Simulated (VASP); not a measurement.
Wanted: the native input for a VASP 6.6.1 run.

```
Task                   : single point
Functional             : PBE
Potentials or basis    : VASP PAW PBE potentials, release 64 (Sn_d)
Cutoff                 : 520 eV
k mesh                 : 16 × 16 × 16
Occupations            : gaussian, width 0.1 eV
Spin                   : no spin polarisation
Dipole correction      : no
Further INCAR settings : ALGO = Normal; EDIFF = 1e-07; NBANDS = 13
```

The structure of Sn lies in POSCAR:

```
Sn
1.0
    0.0000000000      2.4098187810      2.4098187810
    2.4098187810      0.0000000000      2.4098187810
    2.4098187810      2.4098187810      0.0000000000
Sn
1
Direct
    0.0000000000      0.0000000000      0.0000000000
```

This isn't the form of Sn at room conditions, which is tetragonal (white tin).

One way to write it, as run:

INCAR

```
ALGO = Normal
EDIFF = 1E-7
ENCUT = 520
GGA = PE
ISIF = 2
ISMEAR = 0
LASPH = True
LCHARG = False
LREAL = False
LWAVE = False
NBANDS = 13
NELM = 80
PREC = Accurate
SIGMA = 0.1
```

KPOINTS

```
k-points
0
Gamma
  16 16 16
```

Potentials or basis: VASP PAW PBE potentials, release 64 (Sn_d).

Command:

```sh
$ cat potpaw_PBE.64/Sn_d/POTCAR > POTCAR
$ mpirun -np 1 vasp_std > vasp.out
```

It gave:

```
Pressure               : -0.1 GPa
Band gap on the k mesh : zero (bands 7 and 8 overlap by 9.37 eV)
```

Caveat: spin-orbit coupling is left out, which moves the levels of the heavy elements.

Wall time 29 s on 1 thread of AMD EPYC 9R45 96-Core Processor (Zen 5) (shared host), peak memory 0.16 GiB.
